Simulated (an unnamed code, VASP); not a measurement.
**Two plane-wave programs on Ta4C3**

Contents of INCAR:

```
SYSTEM = Ta4C3
  PREC = Accurate
  ENCUT = 700
  EDIFF = 1E-6
  ISMEAR = 0
  SIGMA = 0.15
  LREAL = .False.
  LASPH = .True.
  NELM = 120
  ALGO = Normal
  ISIF = 2
  LWAVE = .False.
  LCHARG = .True.
  GGA = PS
  LELF = .True.
  LVHAR = .True.
  NBANDS = 41
  GGA_COMPAT = .False.
```

KPOINTS

```
Automatic mesh
0
Gamma
  14 14 4
  0 0 0
```

POSCAR

```
Ta4C3
1.0
   -3.1032734570      0.0000000000      0.0000000000
   -1.5516367285     -2.6875136487      0.0000000000
   -1.1635723827     -0.6717888284     10.1645109918
Ta C
4 3
Direct
    0.2629146576      0.2629146576      0.1893666186
    0.0746227208      0.0746227208      0.9426348013
   -0.1975861354     -0.1975861354      0.6981042887
    0.5304878364      0.5304878364      0.4524423133
    0.1660116054      0.1660116054      0.5770305159
    0.9625932703      0.9625932703      0.0573012258
   -0.1037901376     -0.1037901376      0.3228702664
```

Input for the unnamed code:

```yaml
crystal:
  lattice:
    - [-3.103273457, 0.0, 0.0]
    - [-1.5516367285, -2.6875136487, 0.0]
    - [-1.1635723827, -0.6717888284, 10.1645109918]
  atoms:
    - { symbol: Ta, position: [0.2629146576, 0.2629146576, 0.1893666186] }
    - { symbol: Ta, position: [0.0746227208, 0.0746227208, 0.9426348013] }
    - { symbol: Ta, position: [-0.1975861354, -0.1975861354, 0.6981042887] }
    - { symbol: Ta, position: [0.5304878364, 0.5304878364, 0.4524423133] }
    - { symbol: C, position: [0.1660116054, 0.1660116054, 0.5770305159] }
    - { symbol: C, position: [0.9625932703, 0.9625932703, 0.0573012258] }
    - { symbol: C, position: [-0.1037901376, -0.1037901376, 0.3228702664] }
basis:
  ecutwfc: 420
kpoints:
  mp_grid: { grid: [14, 14, 4] }
hamiltonian:
  xc: pbesol
scf:
  occupations: { method: gaussian, width: 0.15 }
output:
  forces: true
  stress: true
  eigenvalues: true
```

Alike in both runs: task single point; functional PBEsol; k mesh 14 × 14 × 4; occupations gaussian, width 0.15 eV; no spin polarisation.

|  | VASP | unnamed code |
| --- | --- | --- |
| version | VASP 6.6.1 | unnamed code |
| potentials or method | VASP PAW PBE potentials, release 64 (Ta_sv_GW, C) | scalar-relativistic, plane waves, PAW |
| plane-wave cutoff (eV) | 700 | 420 |
| valence electrons in the cell | 64 | 64 |

The unnamed code gave:

```
gap on the k mesh at the Fermi level (eV) : none
rms of the force components (eV/Å)        : 23.681
```

Q: Estimate VASP's values.

A: gap on the k mesh at the Fermi level (eV): none; rms of the force components (eV/Å): 24.285.

VASP's potentials were made for PBE, not for PBEsol. Atom by atom the forces differ by 0.604 eV/Å (rms over components). A gap of «none» marks a metal or a gap that the smearing closes. With one functional, cell and mesh, what is left measures potentials, basis and numerics.

Spin-orbit coupling is off throughout.

Run times:

|  | unnamed code | VASP |
| --- | --- | --- |
| wall time | 22 s | not given |
| run on | 2 threads | 1 core |
| processor | Intel Xeon Platinum 8581C (Emerald Rapids) | Intel Xeon 6975P-C (Granite Rapids) |
| launch command | `dft run input.yaml --threads 2 --pin off --max-ram 5120MiB --backend cpu --events-out ev --progress --plain --runs-dir out` | `mpirun -np 1 vasp_std > vasp.out` |

Each time is that of a single run on a shared host, so it is rough. A time includes anything else that the run computed. The unnamed code was a development build.
